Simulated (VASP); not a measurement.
A run of VASP 6.6.1 is set up as follows.

Contents of INCAR:

```
SYSTEM = AlRu
PREC     = Accurate       ! precision mode
ENCUT    = 400            ! plane-wave cutoff, eV
EDIFF    = 1E-6           ! SCF threshold, eV
ISMEAR   = -1             ! smearing method
SIGMA    = 0.1            ! smearing width, eV
LREAL    = .FALSE.        ! projectors in reciprocal space
LASPH    = .TRUE.         ! aspherical terms in the spheres
NELM     = 120            ! most SCF steps
ALGO     = Normal         ! electronic algorithm
ISIF     = 2              ! what is computed and relaxed
LWAVE    = .FALSE.        ! write WAVECAR
LCHARG   = .FALSE.        ! write CHGCAR
LDIPOL   = .TRUE.       
IDIPOL   = 3            
DIPOL    = 0.5 0.5 0.500
GGA      = PE             ! functional
NBANDS   = 25             ! bands
GGA_COMPAT= .FALSE.      
NELMDL   = -8
```

The input KPOINTS:

```
Automatic mesh
0
G
  6 6 1
  0 0 0
```

The input POSCAR:

```
AlRu
1.0
    2.9916000000      0.0000000000      0.0000000000
    0.0000000000      2.9916000000      0.0000000000
    0.0000000000      0.0000000000     23.4874000000
Al Ru
2 2
Direct
    0.0000000000      0.0000000000      0.4044721851
    0.0000000000      0.0000000000      0.5318426050
    0.5000000000      0.5000000000      0.4681573950
    0.5000000000      0.5000000000      0.5955278149
```

Potentials or basis: VASP PAW PBE potentials, release 64 (Al, Ru_pv).

The run is started by

```console
$ cat potpaw_PBE.64/Al/POTCAR potpaw_PBE.64/Ru_pv/POTCAR > POTCAR
$ mpirun -np 1 vasp_std > vasp.out
```

What does it give for the largest force?

1.221 eV/Å.

Estimate the band gap on the k mesh.

zero (bands 17 and 18 overlap by 1.65 eV).

Forces on the atoms (eV/Å):
```
Al   0.000  0.000  1.221
Al   0.000  0.000  0.352
Ru   0.000  0.000 -1.089
Ru   0.000  0.000 -0.485
```

The PBE single point behind this (4 atoms in its input) took 55 s of wall time on one MPI rank of Intel Xeon 8481C. The host was shared, so the time is rough.
